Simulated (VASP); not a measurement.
# TiCo (Pm-3m) in VASP: single point with PBE

Aim: the single point of TiCo with PBE.

All numbers are computed with VASP 6.6.1; they aren't measurements. Logs are shortened: lines on timing, memory, paths and dates and some standing lists are left out, and cuts for length are marked.

## Step 1: The cell of the first run

Symmetry: Pm-3m, No. 221, cubic system. Conventional cell: a = 2.972 Å, b = 2.972 Å, c = 2.972 Å, α = 90.00°, β = 90.00°, γ = 90.00°. Co (site symmetry m-3m) has 8 Ti at 2.57 Å and 6 Co at 2.97 Å within 3.4 Å. Within 3.4 Å of Ti (site symmetry m-3m) lie 8 Co at 2.57 Å and 6 Ti at 2.97 Å.

## Step 2: Single point, PBE

INCAR

```
PREC = Accurate
ENCUT = 600
EDIFF = 1E-6
ISMEAR = 0
SIGMA = 0.1
LREAL = F
LASPH = T
NELM = 120
ALGO = Normal
ISIF = 2
LWAVE = F
LCHARG = T
GGA = PE
LELF = T
LVHAR = T
NBANDS = 18
GGA_COMPAT = F
```

KPOINTS

```
Automatic mesh
0
Gamma
  14 14 14
```

POSCAR

```
TiCo
1.0
    2.9716370685      0.0000000000      0.0000000000
    0.0000000000      2.9716370685      0.0000000000
    0.0000000000      0.0000000000      2.9716370685
Co Ti
1 1
Direct
    0.0000000000      0.0000000000      0.0000000000
    0.5000000000      0.5000000000      0.5000000000
```

Potentials or basis: VASP PAW PBE potentials, release 64 (Co, Ti_sv).

Launch:

```console
> cat potpaw_PBE.64/Co/POTCAR potpaw_PBE.64/Ti_sv/POTCAR > POTCAR
> mpirun -np 1 vasp_std > vasp.out
```

OUTCAR:

```text
PREC = Accurate
   ENCUT = 600
   EDIFF = 1E-6
   ISMEAR = 0
   LREAL = F
   LASPH = T
   NELM = 120
   ISIF = 2
   GGA = PE

 ion  position               nearest neighbor table
   1  0.000  0.000  0.000-   2 2.57   2 2.57   2 2.57   2 2.57   2 2.57   2 2.57   2 2.57   2 2.57

   2  0.500  0.500  0.500-   1 2.57   1 2.57   1 2.57   1 2.57   1 2.57   1 2.57   1 2.57   1 2.57

  LATTYP: Found a simple cubic cell.
 ALAT       =     2.9716370685

  Lattice vectors:

 A1 = (   2.9716370685,   0.0000000000,   0.0000000000)
 A2 = (   0.0000000000,   2.9716370685,   0.0000000000)
 A3 = (   0.0000000000,   0.0000000000,   2.9716370685)

Analysis of symmetry for initial positions (statically):
=====================================================================
 Subroutine PRICEL returns:
 Original cell was already a primitive cell.

 Routine SETGRP: Setting up the symmetry group for a
 simple cubic supercell.

 Subroutine GETGRP returns: Found 48 space group operations
 (whereof 48 operations were pure point group operations)
 out of a pool of 48 trial point group operations.

The static configuration has the point symmetry O_h .

Analysis of symmetry for dynamics (positions and initial velocities):
=====================================================================
 Subroutine PRICEL returns:
 Original cell was already a primitive cell.

 Routine SETGRP: Setting up the symmetry group for a
 simple cubic supercell.

 Subroutine GETGRP returns: Found 48 space group operations
 (whereof 48 operations were pure point group operations)
 out of a pool of 48 trial point group operations.

The dynamic configuration has the point symmetry O_h .

 Subroutine INISYM returns: Found 48 space group operations
 (whereof 48 operations are pure point group operations),
 and found     1 'primitive' translations

----------------------------------------------------------------------------------------

                                     Primitive cell

  volume of cell :      26.2414

  direct lattice vectors                    reciprocal lattice vectors
     2.971637069  0.000000000  0.000000000     0.336514849  0.000000000  0.000000000
     0.000000000  2.971637069  0.000000000     0.000000000  0.336514849  0.000000000
     0.000000000  0.000000000  2.971637069     0.000000000  0.000000000  0.336514849

  length of vectors
     2.971637069  2.971637069  2.971637069     0.336514849  0.336514849  0.336514849

  position of ions in fractional coordinates (direct lattice)
     0.000000000  0.000000000  0.000000000
     0.500000000  0.500000000  0.500000000

  ion indices of the primitive-cell ions
   primitive index   ion index
                 1           1
                 2           2

----------------------------------------------------------------------------------------

 KPOINTS: Automatic mesh

Automatic generation of k-mesh.
 Grid dimensions read from file:
 generate k-points for:   14   14   14

 Generating k-lattice:

  Cartesian coordinates                     Fractional coordinates (reciprocal lattice)
     0.024036775  0.000000000  0.000000000     0.071428571  0.000000000  0.000000000
     0.000000000  0.024036775  0.000000000     0.000000000  0.071428571  0.000000000
     0.000000000  0.000000000  0.024036775     0.000000000  0.000000000  0.071428571

  Length of vectors
     0.024036775  0.024036775  0.024036775

  Shift w.r.t. Gamma in fractional coordinates (k-lattice)
     0.000000000  0.000000000  0.000000000

 Subroutine IBZKPT returns following result:
 ===========================================

 Found    120 irreducible k-points:

 Following reciprocal coordinates:
            Coordinates               Weight
  0.000000  0.000000  0.000000      1.000000
  0.071429  0.000000  0.000000      6.000000
  0.142857  0.000000  0.000000      6.000000
  0.214286  0.000000  0.000000      6.000000
  0.285714  0.000000  0.000000      6.000000
  0.357143  0.000000  0.000000      6.000000
[... 16 lines left out ...]
  0.285714  0.214286  0.000000     24.000000
  0.357143  0.214286  0.000000     24.000000
 [... further k-points ...]
   k-points           NKPTS =    120   k-points in BZ     NKDIM =    120   number of bands    NBANDS=     18
   number of dos      NEDOS =    301   number of ions     NIONS =      2
   total plane-waves  NPLWV =  13824
   dimension x,y,z NGX =    24 NGY =   24 NGZ =   24
   dimension x,y,z NGXF=    48 NGYF=   48 NGZF=   48
   ions per type =               1   1
   NGX,Y,Z   is equivalent  to a cutoff of  13.43, 13.43, 13.43 a.u.
   NGXF,Y,Z  is equivalent  to a cutoff of  26.85, 26.85, 26.85 a.u.
 SYSTEM =  unknown system
   PREC   = accura    normal or accurate (medium, high low for compatibility)
   ISTART =      0    job   : 0-new  1-cont  2-samecut
   ICHARG =      2    charge: 1-file 2-atom 10-const
   ISPIN  =      1    spin polarized calculation?
   LNONCOLLINEAR =      F non collinear calculations
   LSORBIT =      F    spin-orbit coupling
   LASPH  =      T    aspherical Exc in radial PAW
   ENCUT  =  600.0 eV  44.10 Ry    6.64 a.u.   5.94  5.94  5.94*2*pi/ulx,y,z
   NELM   =    120;   NELMIN=  2; NELMDL= -5     # of ELM steps
   EDIFF  = 0.1E-05   stopping-criterion for ELM
   LREAL  =      F    real-space projection
   EDIFFG = 0.1E-04   stopping-criterion for IOM
   NSW    =      0    number of steps for IOM
   IBRION =     -1    ionic relax: 0-MD 1-quasi-New 2-CG
   NFREE  =      0    steps in history (QN), initial steepest desc. (CG)
   ISIF   =      2    stress and relaxation
   ISYM   =      2    0-nonsym 1-usesym 2-fastsym
   POTIM  = 0.5000    time-step for ionic-motion
   TEBEG  =    0.0;   TEEND  =   0.0 temperature during run
   PSTRESS=    0.0 pullay stress
   NELECT =      21.0000    total number of electrons
   NUPDOWN=      -1.0000    fix difference up-down
   EMIN   =  10.00;   EMAX   =-10.00  energy-range for DOS
   EFERMI =   0.00;   METHOD = LEGACY
   ISMEAR =     0;   SIGMA  =   0.10  broadening in eV -4-tet -1-fermi 0-gaus
   EFERMI_NEDOS =   21; number of points for ismear=-14 and -15
   IALGO  =     38    algorithm
   IMIX   =      4    mixing-type and parameters
     AMIX     =   0.40;   BMIX     =  1.00
     AMIX_MAG =   1.60;   BMIX_MAG =  1.00
  volume/ion in A,a.u.               =      13.12        88.54
  Fermi-wavevector in a.u.,A,eV,Ry     =   1.519913  2.872220 31.431316  2.310137
  Thomas-Fermi vector in A             =   2.628835
   LORBIT       =      0    0 simple, 1 ext, 2 COOP (PROOUT), +10 PAW based schemes
   GGA     = PE    functional components
   LHFCALC =     F    Hartree Fock is set to
   AEXX    =    0.0000 exact exchange contribution
   IVDW    =     0    specifies the selected vdW correction
   LEPSILON=     F    determine dielectric tensor
   LRPA    =     F    only Hartree local field effects (RPA)
 non-spin polarized calculation
 Gauss-broadening in eV      SIGMA  =   0.10
  energy-cutoff  :      600.00
  volume of cell :       26.24
 maximum number of plane-waves:       912
 NGX is ok and might be reduce to    24

 number of electron      20.9999986 magnetization

 Free energy of the ion-electron system (eV)
  ---------------------------------------------------
  ext. energy  EPLUGINS =         0.00000000
  ---------------------------------------------------
  free energy    TOTEN  =       -15.64346287 eV

  energy without entropy =      -15.62747481  energy(sigma->0) =      -15.63546884

 E-fermi :  10.0979     XC(G=0): -12.6497

 val. band max:       10.0866743003   @ k =   0.4286   0.2857   0.2143
 cond. band min:      10.1036420567   @ k =   0.4286   0.2857   0.1429
 fundamental gap:      0.0169677564
 Fermi energy:        10.0979137420

 k-point     1 :       0.0000    0.0000    0.0000
  band No.  band energies     occupation
      1     -47.0880      2.00000
      2     -23.1752      2.00000
      3     -23.1752      2.00000
      4     -23.1752      2.00000
      5       2.3764      2.00000
      6       6.2845      2.00000
[... 10 lines left out ...]
     17      19.1784      0.00000
     18      19.1784      0.00000

 k-point     2 :       0.0714    0.0000    0.0000
  band No.  band energies     occupation
      1     -47.0863      2.00000
      2     -23.1911      2.00000
      3     -23.1741      2.00000
      4     -23.1741      2.00000
      5       2.4792      2.00000
      6       6.3308      2.00000
[... 10 lines left out ...]
     17      19.4225      0.00000
     18      19.4225      0.00000

 k-point     3 :       0.1429    0.0000    0.0000
  band No.  band energies     occupation
      1     -47.0817      2.00000
      2     -23.2354      2.00000
      3     -23.1709      2.00000
      4     -23.1709      2.00000
      5       2.7819      2.00000
      6       6.4620      2.00000
[... 10 lines left out ...]
     17      20.0905      0.00000
     18      20.0905      0.00000

 k-point     4 :       0.2143    0.0000    0.0000
  band No.  band energies     occupation
      1     -47.0749      2.00000
      2     -23.2989      2.00000
      3     -23.1663      2.00000
      4     -23.1663      2.00000
      5       3.2677      2.00000
      6       6.6362      2.00000
[... 375 lines left out ...]
      4     -23.1564      2.00000
      5       4.0504      2.00000
      6       6.8304      2.00000
[... 10 lines left out ...]
     17      18.6627      0.00000
     18      22.3628      0.00000

 k-point    23 :       0.2857    0.2143    0.0000
  band No.  band energies     occupation
      1     -47.0551      2.00000
      2     -23.3540      2.00000
      3     -23.2778      2.00000
      4     -23.1507      2.00000
      5       4.5868      2.00000
      6       6.8802      2.00000
[... 10 lines left out ...]
     17      19.0568      0.00000
     18      23.2638      0.00000

 k-point    24 :       0.3571    0.2143    0.0000
  band No.  band energies     occupation
      1     -47.0486      2.00000
      2     -23.4140      2.00000
      3     -23.2713      2.00000
      4     -23.1456      2.00000
      5       5.1772      2.00000
      6       6.8431      2.00000
[... 10 lines left out ...]
     17      19.8072      0.00000
     18      23.8815      0.00000

 [... further k-points ...]

------------------------ aborting loop because EDIFF is reached ----------------------------------------

  FORCE on cell =-STRESS in cart. coord.  units (eV):
  Direction    XX          YY          ZZ          XY          YZ          ZX
  --------------------------------------------------------------------------------------
  -------------------------------------------------------------------------------------
  Total       -0.0804358     -0.0804358     -0.0804358     -0.0000000     -0.0000000     -0.0000000
  in kB       -4.9110306     -4.9110306     -4.9110306     -0.0000000     -0.0000000     -0.0000000
  external PRESSURE =      -4.9110306 kB  Pullay stress =       0.0000000 kB

 VOLUME and BASIS-vectors are now :
 -----------------------------------------------------------------------------
  energy-cutoff  :      600.00
  volume of cell :       26.24
      direct lattice vectors                 reciprocal lattice vectors
     2.971637069  0.000000000  0.000000000     0.336514849  0.000000000  0.000000000
     0.000000000  2.971637069  0.000000000     0.000000000  0.336514849  0.000000000
     0.000000000  0.000000000  2.971637069     0.000000000  0.000000000  0.336514849

 POSITION                                       TOTAL-FORCE (eV/Angst)
 -----------------------------------------------------------------------------------
      0.00000      0.00000      0.00000         0.000000      0.000000      0.000000
      1.48582      1.48582      1.48582         0.000000      0.000000      0.000000
 -----------------------------------------------------------------------------------
    total drift:                                0.000000      0.000000     -0.000000

  FREE ENERGIE OF THE ION-ELECTRON SYSTEM (eV)
  ---------------------------------------------------
  free  energy   TOTEN  =       -15.6434628731 eV

  energy  without entropy=      -15.6274748134  energy(sigma->0) =      -15.63546884
```

Wall time 36 s (1 thread of Intel Xeon 8481C, shared host); peak memory 0.2 GiB.

Results:

```
Free energy            : -15.6435 eV
Pressure               : -0.5 GPa
Band gap on the k mesh : zero (an odd number of electrons rules out a gap without spin polarisation)
```

Levels at points of the mesh, in eV from the Fermi level:
```
           k point  band 6  band 7  band 8  band 9  band 10  band 11  band 12  band 13  band 14  band 15
(0.00, 0.00, 0.00)   -3.81   -3.81   -1.47   -1.47    -1.47     0.78     0.78     2.75     2.75     2.75
(0.50, 0.00, 0.00)   -3.80   -2.38   -1.55   -1.55    -1.05    -0.81     0.13     0.64     0.64     2.23
(0.50, 0.50, 0.00)   -3.79   -2.43   -2.43   -0.60    -0.14     0.67     0.67     1.23     2.60     2.60
(0.50, 0.50, 0.50)   -2.45   -2.45   -2.13   -2.13    -2.13    -0.57    -0.57     3.17     3.17     7.25
```

Caveat: the run has no spin polarisation. Spin polarisation is off, so any magnetic state and its effect on volume and gap are missing.
